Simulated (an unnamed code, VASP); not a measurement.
**BaH2 in VASP and in the unnamed code**

POSCAR

```
BaH2
1.0
    6.7920000000      0.0000000000      0.0000000000
    0.0000000000      4.1680000000      0.0000000000
    0.0000000000      0.0000000000      7.8580000000
Ba H
4 8
Direct
    0.2605886780      0.2500000000      0.8881797893
    0.2394113220      0.7500000000      0.3881797893
    0.7605886780      0.2500000000      0.6118202107
    0.7394113220      0.7500000000      0.1118202107
    0.0279445763      0.2500000000      0.1811892450
    0.4720554237      0.7500000000      0.6811892450
    0.5279445763      0.2500000000      0.3188107550
    0.9720554237      0.7500000000      0.8188107550
    0.6459475866      0.2500000000      0.9281733461
    0.8540524134      0.7500000000      0.4281733461
    0.1459475866      0.2500000000      0.5718266539
    0.3540524134      0.7500000000      0.0718266539
```

The input INCAR.step1:

```
SYSTEM = BaH2
ALGO = Normal
EDIFF = 1E-5
ENCUT = 440
GGA = PE
GGA_COMPAT = .False.
ISMEAR = -1
LASPH = .True.
LCHARG = .False.
LREAL = .False.
LWAVE = .True.
NBANDS = 36
NELM = 120
PREC = Accurate
SIGMA = 0.02
```

INCAR.step2

```
SYSTEM = BaH2
ALGO = Normal
EDIFF = 1E-7
ENCUT = 440
GGA_COMPAT = .False.
ISIF = 2
ISMEAR = -1
ISTART = 1
LASPH = .True.
LCHARG = .False.
LEFG = .True.
LMIXTAU = .True.
LREAL = .False.
LWAVE = .False.
METAGGA = R2SCAN
NBANDS = 36
NELM = 120
PREC = Accurate
SIGMA = 0.02
```

File KPOINTS:

```
k-points
0
Gamma
  4 7 4
  0 0 0
```

Input for the unnamed code:

```yaml
crystal:
  lattice:
    - [6.792, 0.0, 0.0]
    - [0.0, 4.168, 0.0]
    - [0.0, 0.0, 7.858]
  atoms:
    - { symbol: Ba, position: [0.260588678, 0.25, 0.8881797893] }
    - { symbol: Ba, position: [0.239411322, 0.75, 0.3881797893] }
    - { symbol: Ba, position: [0.760588678, 0.25, 0.6118202107] }
    - { symbol: Ba, position: [0.739411322, 0.75, 0.1118202107] }
    - { symbol: H, position: [0.0279445763, 0.25, 0.181189245] }
    - { symbol: H, position: [0.4720554237, 0.75, 0.681189245] }
    - { symbol: H, position: [0.5279445763, 0.25, 0.318810755] }
    - { symbol: H, position: [0.9720554237, 0.75, 0.818810755] }
    - { symbol: H, position: [0.6459475866, 0.25, 0.9281733461] }
    - { symbol: H, position: [0.8540524134, 0.75, 0.4281733461] }
    - { symbol: H, position: [0.1459475866, 0.25, 0.5718266539] }
    - { symbol: H, position: [0.3540524134, 0.75, 0.0718266539] }
kpoints:
  mp_grid: { grid: [4, 7, 4] }
scf:
  occupations: { method: fermi_dirac, width: 0.02 }
hamiltonian:
  xc: r2scan
  pseudopotentials: { kind: paw }
output:
  forces: true
  stress: true
  populations: true
  efg:
    quadrupole_moments_barn: { Ba: 0.236, H: 0.00285783 }
    contact_densities: true
  write_density: true
  write_potential: true
  elf: true
  volumetric_format: npy
```

Alike in both runs: task electric field gradients; functional r2SCAN; k mesh 4 × 7 × 4; occupations fermi-dirac, width 0.02 eV; no spin polarisation.

```csv
,VASP,unnamed code
version,VASP 6.6.1,unnamed code
potentials or method,"VASP PAW PBE potentials, release 64 (Ba_sv, H)","plane-wave PAW, scalar-relativistic"
plane-wave cutoff (eV),440,500
valence electrons in the cell,48,48
```

The unnamed code gave:

- gap on the k mesh at the Fermi level (eV): 3.36
- pressure (GPa): -0.1
- traceless stress, the component that is largest in VASP (GPa): -0.10
- rms of the force components (eV/Å): 0.006
- size of Vzz on the site where it differs most (V/Å²): 53.1

Problem. Which values does VASP return?

Solution. gap on the k mesh at the Fermi level (eV): 3.33; pressure (GPa): 0.2; traceless stress, the component that is largest in VASP (GPa): -0.10; rms of the force components (eV/Å): 0.009; size of Vzz on the site where it differs most (V/Å²): 54.9.

VASP's potentials were made for PBE, not for r2SCAN. Atom by atom the forces differ by 0.004 eV/Å (rms over components).

Spin-orbit coupling is off throughout.

Time and hardware:

- unnamed code: 93 s of wall time on 1 thread of an Arm Neoverse N1, started by `dft run input.yaml --threads 1 --pin off --max-ram 2560MiB --backend cpu --events-out ev --progress --plain --runs-dir out`.

Each time is that of a single run on a shared host, so it is rough. A time includes anything else that the run computed. The unnamed code was a development build.
